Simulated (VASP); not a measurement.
Input of a VASP 6.6.1 run:

The input INCAR:

```
PREC     = Accurate       # precision mode
ENCUT    = 400            # plane-wave cutoff, eV
EDIFF    = 1E-6           # SCF threshold, eV
ISMEAR   = 0              # smearing method
SIGMA    = 0.02           # smearing width, eV
LREAL    = F              # projectors in reciprocal space
LASPH    = T              # aspherical terms in the spheres
NELM     = 120            # most SCF steps
ALGO     = Normal         # electronic algorithm
ISIF     = 2              # what is computed and relaxed
LWAVE    = F              # write WAVECAR
LCHARG   = F              # write CHGCAR
LDIPOL   = T            
IDIPOL   = 3            
DIPOL    = 0.5 0.5 0.500
GGA      = PE             # functional
NBANDS   = 16             # bands
GGA_COMPAT= F            
NELMDL   = -8
```

The input KPOINTS:

```
regular mesh
0
Gamma
  9 9 1
```

File POSCAR:

```
GaAs
1.0
    4.2480000000      0.0000000000      0.0000000000
   -2.1240000000      3.6788759153      0.0000000000
    0.0000000000      0.0000000000     28.0000000000
Ga As
1 1
Direct
    0.3333333333      0.6666666667      0.5051071429
    0.6666666667      0.3333333333      0.4948928571
```

Potentials or basis: VASP PAW PBE potentials, release 64 (Ga_d, As).

Command:

```sh
$ cat potpaw_PBE.64/Ga_d/POTCAR potpaw_PBE.64/As/POTCAR > POTCAR
$ mpirun -np 1 vasp_std > vasp.out
```

(1) Predict the largest force.

(2) Predict the band gap on the k mesh.

## Answers

(1) 0.219 eV/Å.

(2) zero (bands 9 and 10 overlap by 0.53 eV).

Time and hardware: the PBE single point behind this (2 atoms in its input) needed 1.7 min on one MPI rank of Intel Xeon 8481C. The host was shared, so the time is rough.
